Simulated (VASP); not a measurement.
# Sb in VASP: notebook

Sb is run at these levels: PBEsol+D4; tasks: single point.

All numbers are computed with VASP 6.6.1; they aren't measurements. Logs are shortened: lines on timing, memory, paths and dates and some standing lists are left out, and cuts for length are marked.

**1. The cell of the first run**

The cell holds a sheet with vacuum, 2 atoms: a = 4.080 Å, b = 4.080 Å, c = 15.650 Å, α = 90.00°, β = 90.00°, γ = 120.00°.

**2. Single point, PBEsol+D4**

INCAR

```
SYSTEM = Sb
PREC = Accurate
ENCUT = 400
EDIFF = 1E-6
ISMEAR = 0
SIGMA = 0.03
LREAL = .FALSE.
LASPH = .TRUE.
NELM = 120
ALGO = Normal
ISIF = 2
LWAVE = .FALSE.
LCHARG = .TRUE.
LDIPOL = .TRUE.
IDIPOL = 3
DIPOL = 0.5 0.5 0.500
GGA = PS
IVDW = 13
LELF = .TRUE.
LVHAR = .TRUE.
LVACPOTAV = .TRUE.
NBANDS = 12
GGA_COMPAT = .FALSE.
NELMDL = -8
```

KPOINTS

```
Automatic mesh
0
G
  12 12 1
  0 0 0
```

POSCAR

```
Sb
1.0
    4.0800000000      0.0000000000      0.0000000000
   -2.0400000000      3.5333836474      0.0000000000
    0.0000000000      0.0000000000     15.6500000000
Sb
2
Direct
    0.3333330000      0.6666670000      0.4472843450
    0.6666670000      0.3333330000      0.5527156550
```

Potentials or basis: VASP PAW PBE potentials, release 64 (Sb).

Command:

```
> cat potpaw_PBE.64/Sb/POTCAR > POTCAR
> mpirun -np 1 vasp_std > vasp.out
```

OUTCAR:

```text
SYSTEM = Sb
   PREC = Accurate
   ENCUT = 400
   EDIFF = 1E-6
   ISMEAR = 0
   LREAL = .FALSE.
   LASPH = .TRUE.
   NELM = 120
   ISIF = 2
   GGA = PS
   IVDW = 13
   NELMDL = -8

 ion  position               nearest neighbor table
   1  0.333  0.667  0.447-   2 2.88   2 2.88   2 2.88
   2  0.667  0.333  0.553-   1 2.88   1 2.88   1 2.88

  LATTYP: Found a hexagonal cell.
 ALAT       =     4.0800000000
 C/A-ratio  =     3.8357843137

  Lattice vectors:

 A1 = (   4.0800000000,   0.0000000000,   0.0000000000)
 A2 = (  -2.0400000000,   3.5333836474,   0.0000000000)
 A3 = (   0.0000000000,   0.0000000000,  15.6500000000)

Analysis of symmetry for initial positions (statically):
=====================================================================
 Subroutine PRICEL returns:
 Original cell was already a primitive cell.

 Routine SETGRP: Setting up the symmetry group for a
 hexagonal supercell.

 Subroutine GETGRP returns: Found 12 space group operations
 (whereof 12 operations were pure point group operations)
 out of a pool of 24 trial point group operations.

The static configuration has the point symmetry D_3d.

Analysis of symmetry for dynamics (positions and initial velocities):
=====================================================================
 Subroutine PRICEL returns:
 Original cell was already a primitive cell.

 Routine SETGRP: Setting up the symmetry group for a
 hexagonal supercell.

 Subroutine GETGRP returns: Found 12 space group operations
 (whereof 12 operations were pure point group operations)
 out of a pool of 24 trial point group operations.

The dynamic configuration has the point symmetry D_3d.

 Subroutine INISYM returns: Found 12 space group operations
 (whereof 12 operations are pure point group operations),
 and found     1 'primitive' translations

----------------------------------------------------------------------------------------

                                     Primitive cell

  volume of cell :     225.6136

  direct lattice vectors                    reciprocal lattice vectors
     4.080000000  0.000000000  0.000000000     0.245098039  0.141507419  0.000000000
    -2.040000000  3.533383647  0.000000000     0.000000000  0.283014838  0.000000000
     0.000000000  0.000000000 15.650000000     0.000000000  0.000000000  0.063897764

  length of vectors
     4.080000000  4.080000000 15.650000000     0.283014838  0.283014838  0.063897764

  position of ions in fractional coordinates (direct lattice)
     0.333333000  0.666667000  0.447284345
     0.666667000  0.333333000  0.552715655

  ion indices of the primitive-cell ions
   primitive index   ion index
                 1           1
                 2           2

----------------------------------------------------------------------------------------

 KPOINTS: Automatic mesh

Automatic generation of k-mesh.
 Grid dimensions read from file:
 generate k-points for:   12   12    1

 Generating k-lattice:

  Cartesian coordinates                     Fractional coordinates (reciprocal lattice)
     0.020424837  0.011792285  0.000000000     0.083333333 -0.000000000  0.000000000
     0.000000000  0.023584570  0.000000000     0.000000000  0.083333333  0.000000000
     0.000000000  0.000000000  0.063897764     0.000000000  0.000000000  1.000000000

  Length of vectors
     0.023584570  0.023584570  0.063897764

  Shift w.r.t. Gamma in fractional coordinates (k-lattice)
     0.000000000  0.000000000  0.000000000

 Subroutine IBZKPT returns following result:
 ===========================================

 Found     19 irreducible k-points:

 Following reciprocal coordinates:
            Coordinates               Weight
  0.000000  0.000000  0.000000      1.000000
  0.083333  0.000000  0.000000      6.000000
  0.166667  0.000000  0.000000      6.000000
  0.250000  0.000000  0.000000      6.000000
  0.333333  0.000000  0.000000      6.000000
  0.416667  0.000000  0.000000      6.000000
[... 11 lines left out ...]
  0.333333  0.250000  0.000000     12.000000
  0.333333  0.333333  0.000000      2.000000
   k-points           NKPTS =     19   k-points in BZ     NKDIM =     19   number of bands    NBANDS=     12
   number of dos      NEDOS =    301   number of ions     NIONS =      2
   total plane-waves  NPLWV =  84672
   dimension x,y,z NGX =    28 NGY =   28 NGZ =  108
   dimension x,y,z NGXF=    56 NGYF=   56 NGZF=  216
   ions per type =               2
   NGX,Y,Z   is equivalent  to a cutoff of  11.41, 11.41, 11.47 a.u.
   NGXF,Y,Z  is equivalent  to a cutoff of  22.82, 22.82, 22.95 a.u.
 SYSTEM =  Sb
   PREC   = accura    normal or accurate (medium, high low for compatibility)
   ISTART =      0    job   : 0-new  1-cont  2-samecut
   ICHARG =      2    charge: 1-file 2-atom 10-const
   ISPIN  =      1    spin polarized calculation?
   LNONCOLLINEAR =      F non collinear calculations
   LSORBIT =      F    spin-orbit coupling
   LASPH  =      T    aspherical Exc in radial PAW
   ENCUT  =  400.0 eV  29.40 Ry    5.42 a.u.   6.65  6.65 25.52*2*pi/ulx,y,z
   NELM   =    120;   NELMIN=  2; NELMDL= -8     # of ELM steps
   EDIFF  = 0.1E-05   stopping-criterion for ELM
   LREAL  =      F    real-space projection
   EDIFFG = 0.1E-04   stopping-criterion for IOM
   NSW    =      0    number of steps for IOM
   IBRION =     -1    ionic relax: 0-MD 1-quasi-New 2-CG
   NFREE  =      0    steps in history (QN), initial steepest desc. (CG)
   ISIF   =      2    stress and relaxation
   ISYM   =      2    0-nonsym 1-usesym 2-fastsym
   POTIM  = 0.5000    time-step for ionic-motion
   TEBEG  =    0.0;   TEEND  =   0.0 temperature during run
   PSTRESS=    0.0 pullay stress
   NELECT =      10.0000    total number of electrons
   NUPDOWN=      -1.0000    fix difference up-down
   EMIN   =  10.00;   EMAX   =-10.00  energy-range for DOS
   EFERMI =   0.00;   METHOD = LEGACY
   ISMEAR =     0;   SIGMA  =   0.03  broadening in eV -4-tet -1-fermi 0-gaus
   EFERMI_NEDOS =   21; number of points for ismear=-14 and -15
   IALGO  =     38    algorithm
   IMIX   =      4    mixing-type and parameters
     AMIX     =   0.40;   BMIX     =  1.00
     AMIX_MAG =   1.60;   BMIX_MAG =  1.00
  volume/ion in A,a.u.               =     112.81       761.26
  Fermi-wavevector in a.u.,A,eV,Ry     =   0.579366  1.094843  4.567000  0.335665
  Thomas-Fermi vector in A             =   1.623044
   LORBIT       =      0    0 simple, 1 ext, 2 COOP (PROOUT), +10 PAW based schemes
   GGA     = PS    functional components
   LHFCALC =     F    Hartree Fock is set to
   AEXX    =    0.0000 exact exchange contribution
   IVDW    =    13    specifies the selected vdW correction
   LEPSILON=     F    determine dielectric tensor
   LRPA    =     F    only Hartree local field effects (RPA)
 non-spin polarized calculation
 Gauss-broadening in eV      SIGMA  =   0.03
  energy-cutoff  :      400.00
  volume of cell :      225.61
 maximum number of plane-waves:      4137
 NGX is ok and might be reduce to    28

 dipolmoment           0.000000      0.000000     -0.000000 electrons x Angstroem

 number of electron      10.0000001 magnetization

 dipolmoment           0.000000      0.000000      0.000000 electrons x Angstroem

 Free energy of the ion-electron system (eV)
  ---------------------------------------------------
  ext. energy  EPLUGINS =         0.00000000
  ---------------------------------------------------
  free energy    TOTEN  =        -8.73026502 eV

  energy without entropy =       -8.73026502  energy(sigma->0) =       -8.73026502

 E-fermi :  -1.6008     XC(G=0):  -3.4582

 val. band max:       -1.7770610039   @ k =   0.0000   0.0000   0.0000
 cond. band min:      -0.6067596807   @ k =   0.3333   0.0000   0.0000
 fundamental gap:      1.1703013231
 Fermi energy:        -1.6007636689

 k-point     1 :       0.0000    0.0000    0.0000
  band No.  band energies     occupation
      1     -13.2466      2.00000
      2      -8.2040      2.00000
      3      -2.5033      2.00000
      4      -1.7771      2.00000
      5      -1.7771      2.00000
      6      -0.2015      0.00000
      7       1.0047      0.00000
      8       1.0048      0.00000
      9       2.6480      0.00000
     10       2.6967      0.00000
     11       4.2191      0.00000
     12       5.0994      0.00000

 k-point     2 :       0.0833    0.0000    0.0000
  band No.  band energies     occupation
      1     -13.1709      2.00000
      2      -8.1963      2.00000
      3      -2.5363      2.00000
      4      -2.4669      2.00000
      5      -1.9549      2.00000
      6       0.2983      0.00000
      7       0.9141      0.00000
      8       1.1736      0.00000
      9       2.7499      0.00000
     10       2.7835      0.00000
     11       4.2841      0.00000
     12       5.1796      0.00000

 k-point     3 :       0.1667    0.0000    0.0000
  band No.  band energies     occupation
      1     -12.9460      2.00000
      2      -8.2078      2.00000
      3      -3.6505      2.00000
      4      -2.3911      2.00000
      5      -2.3474      2.00000
      6      -0.0568      0.00000
      7       1.4953      0.00000
      8       1.5267      0.00000
      9       2.9510      0.00000
     10       3.0721      0.00000
     11       4.2552      0.00000
     12       5.0023      0.00000

 k-point     4 :       0.2500    0.0000    0.0000
  band No.  band energies     occupation
      1     -12.5809      2.00000
      2      -8.3502      2.00000
      3      -4.5203      2.00000
      4      -2.7619      2.00000
      5      -2.4055      2.00000
      6      -0.5177      0.00000
      7       1.6414      0.00000
      8       1.7126      0.00000
      9       3.2012      0.00000
     10       3.4393      0.00000
     11       4.3566      0.00000
     12       5.3027      0.00000

 k-point     5 :       0.3333    0.0000    0.0000
  band No.  band energies     occupation
      1     -12.0982      2.00000
      2      -8.7505      2.00000
      3      -4.9322      2.00000
      4      -3.0985      2.00000
      5      -2.6922      2.00000
      6      -0.6068      0.00000
      7       1.2085      0.00000
      8       1.7707      0.00000
      9       3.5952      0.00000
     10       3.7629      0.00000
     11       4.3799      0.00000
     12       5.6933      0.00000
[... 153 lines left out ...]
      1     -11.0355      2.00000
      2      -9.7847      2.00000
      3      -5.0285      2.00000
      4      -3.9755      2.00000
      5      -3.3504      2.00000
      6       0.1424      0.00000
      7       1.1105      0.00000
      8       1.4117      0.00000
      9       3.6329      0.00000
     10       5.4130      0.00000
     11       5.6448      0.00000
     12       5.7018      0.00000

 k-point    17 :       0.2500    0.2500    0.0000
  band No.  band energies     occupation
      1     -11.3820      2.00000
      2      -9.3700      2.00000
      3      -4.9371      2.00000
      4      -4.4099      2.00000
      5      -2.9214      2.00000
      6       0.1020      0.00000
      7       0.8822      0.00000
      8       2.0813      0.00000
      9       4.3154      0.00000
     10       4.6643      0.00000
     11       4.9634      0.00000
     12       5.0058      0.00000

 k-point    18 :       0.3333    0.2500    0.0000
  band No.  band energies     occupation
      1     -10.8687      2.00000
      2      -9.8789      2.00000
      3      -5.2736      2.00000
      4      -4.0389      2.00000
      5      -3.3232      2.00000
      6      -0.2210      0.00000
      7       1.3548      0.00000
      8       1.8637      0.00000
      9       4.4504      0.00000
     10       5.0175      0.00000
     11       5.4207      0.00000
     12       5.7244      0.00000

 k-point    19 :       0.3333    0.3333    0.0000
  band No.  band energies     occupation
      1     -10.3614      2.00000
      2     -10.3614      2.00000
      3      -5.4505      2.00000
      4      -3.6723      2.00000
      5      -3.6722      2.00000
      6      -0.4299      0.00000
      7       1.7402      0.00000
      8       1.7402      0.00000
      9       4.7936      0.00000
     10       5.5449      0.00000
     11       5.5449      0.00000
     12       5.9531      0.00000

------------------------ aborting loop because EDIFF is reached ----------------------------------------

  DFT-D4 for vdW energy calculation

  Edisp (eV):   -0.26101

  FORCE on cell =-STRESS in cart. coord.  units (eV):
  Direction    XX          YY          ZZ          XY          YZ          ZX
  --------------------------------------------------------------------------------------
  -------------------------------------------------------------------------------------
  Total      -0.72794    -0.72794    -0.29875     0.00000    -0.00000    -0.00000
  in kB      -5.16939    -5.16939    -2.12153     0.00000    -0.00000    -0.00000
  external pressure =       -4.15 kB  Pullay stress =        0.00 kB

 VOLUME and BASIS-vectors are now :
 -----------------------------------------------------------------------------
  energy-cutoff  :      400.00
  volume of cell :      225.61
      direct lattice vectors                 reciprocal lattice vectors
     4.080000000  0.000000000  0.000000000     0.245098039  0.141507419  0.000000000
    -2.040000000  3.533383647  0.000000000     0.000000000  0.283014838  0.000000000
     0.000000000  0.000000000 15.650000000     0.000000000  0.000000000  0.063897764

 POSITION                                       TOTAL-FORCE (eV/Angst)
 -----------------------------------------------------------------------------------
     -0.00000      2.35559      7.00000         0.000000     -0.000000      0.175429
      2.04000      1.17779      8.65000        -0.000000      0.000000     -0.175429
 -----------------------------------------------------------------------------------
    total drift:                                0.000000     -0.000000      0.000000

  FREE ENERGIE OF THE ION-ELECTRON SYSTEM (eV)
  ---------------------------------------------------
  free  energy   TOTEN  =        -8.9912717096 eV

  energy  without entropy=       -8.9912717096  energy(sigma->0) =       -8.99127171

 vacuum level on the upper side and lower side of the slab         3.035         3.035
```

Wall time 51 s (1 thread of Intel Xeon 8481C, shared host); peak memory 0.27 GiB.

Results:

```
Free energy                : -8.9913 eV
Largest force              : 0.175 eV/Å
Band gap on the k mesh     : 1.17 eV (least direct gap 1.58 eV)
Dispersion energy per atom : -0.131 eV
```

Forces in eV/Å, atoms in the order of the input:
```
Sb   0.000  0.000  0.175
Sb   0.000  0.000 -0.175
```

Caveat: the PAW data sets were made with another functional, which shifts forces and pressure a little; spin-orbit coupling is left out, which moves the levels of the heavy elements.

(Continued in part 2 of 2.)
